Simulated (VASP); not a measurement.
Wanted: the native input for a VASP 6.6.1 run.

* Task: electric field gradients
* Functional: PBE
* Potentials or basis: VASP PAW PBE potentials, release 64 (Si, O)
* Cutoff: 520 eV
* k mesh: 5 × 5 × 4
* Occupations: fermi-dirac, width 0.02 eV
* Spin: no spin polarisation
* Dipole correction: no
* Further INCAR settings: ALGO = Normal; EDIFF = 1e-08; NBANDS = 44

The structure of SiO2 lies in POSCAR:

```
SiO2
1.0
    4.9709000000      0.0000000000      0.0000000000
    0.0000000000      4.9709000000      0.0000000000
    0.0000000000      0.0000000000      6.9278000000
Si O
4 8
Direct
    0.3005000000      0.3005000000      0.0000000000
    0.1995000000      0.8005000000      0.2500000000
    0.6995000000      0.6995000000      0.5000000000
    0.8005000000      0.1995000000      0.7500000000
    0.2392000000      0.1037000000      0.1786000000
    0.3963000000      0.7392000000      0.4286000000
    0.7608000000      0.8963000000      0.6786000000
    0.6037000000      0.2608000000      0.9286000000
    0.7392000000      0.3963000000      0.5714000000
    0.8963000000      0.7608000000      0.3214000000
    0.2608000000      0.6037000000      0.0714000000
    0.1037000000      0.2392000000      0.8214000000
```

One way to write it, as run:

INCAR

```
SYSTEM = SiO2
PREC = Accurate
ENCUT = 520
EDIFF = 1E-8
ISMEAR = -1
SIGMA = 0.02
LREAL = .FALSE.
LASPH = .TRUE.
NELM = 80
ALGO = Normal
ISIF = 2
LWAVE = .FALSE.
LCHARG = .FALSE.
GGA = PE
LEFG = .TRUE.
NBANDS = 44
```

KPOINTS

```
Automatic mesh
0
G
  5 5 4
  0 0 0
```

Potentials or basis: VASP PAW PBE potentials, release 64 (Si, O).

Command:

```bash
$ cat potpaw_PBE.64/Si/POTCAR potpaw_PBE.64/O/POTCAR > POTCAR
$ mpirun -np 1 vasp_std > vasp.out
```

Results of the run:

- Pressure: 7.9 GPa
- Largest force: 0.499 eV/Å
- Band gap on the k mesh: 5.80 eV
- Largest electric field gradient by atom: Si -5.8; O +86.2 V/Å²

Caveat: the cell stands under pressure; without QUAD_EFG the Cq values of the log hold for a quadrupole moment of 1 mb, not for the nuclei.

It took 2.6 min on 1 thread of Intel(R) Xeon(R) Platinum 8488C (Sapphire Rapids), with other jobs on the host, peak memory 0.31 GiB.
